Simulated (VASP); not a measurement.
Crystal: Fe.

```xyz
1
Lattice="2.2519 0.0000 0.0000 0.0000 2.2519 0.0000 0.0000 0.0000 2.2519" Properties=species:S:1:pos:R:3 pbc="T T T"
Fe    0.0000    0.0000    0.0000
```

This cell differs from its parent crystal: volume scaled by 0.96.

Base run:

* Program: VASP 6.6.1
* Functional: revPBE
* Potentials or basis: VASP PAW PBE potentials, release 64 (Fe_sv)
* Cutoff: 600 eV
* k mesh: 15 × 15 × 15
* Occupations: fermi-dirac, width 0.1 eV
* Spin: no spin polarisation

Its results: band gap on the k mesh zero (band 8 reaches 14.47 eV, above the bottom of band 9 at 11.67 eV); pressure 5.2 GPa.

The run is repeated on the same cell with these changes: potentials or basis from VASP PAW PBE potentials, release 64 (Fe_sv) to VASP PAW PBE potentials, release 64 (Fe); cutoff from 600 eV to 520 eV; further incar settings from ALGO = Normal; EDIFF = 1e-06; NBANDS = 14 to ALGO = Normal; EDIFF = 1e-06; NBANDS = 10; valence electrons from 16 to 8. What comes out?

Band gap on the k mesh zero (band 4 reaches 8.20 eV, above the bottom of band 5 at 5.43 eV); pressure 7.7 GPa.

Caveats: the PAW data sets were made with another functional, which shifts forces and pressure a little; the run has no spin polarisation.

Cost: of two timed runs behind this (revPBE single point), the shorter took 7 s of wall time and the longer 34 s, on one MPI rank of AMD EPYC 7R13 (Zen 3) or Intel Xeon Platinum 8488C (Sapphire Rapids). Launch command: `mpirun -np 1 vasp_std > vasp.out`. The hosts were shared, so the times are rough.
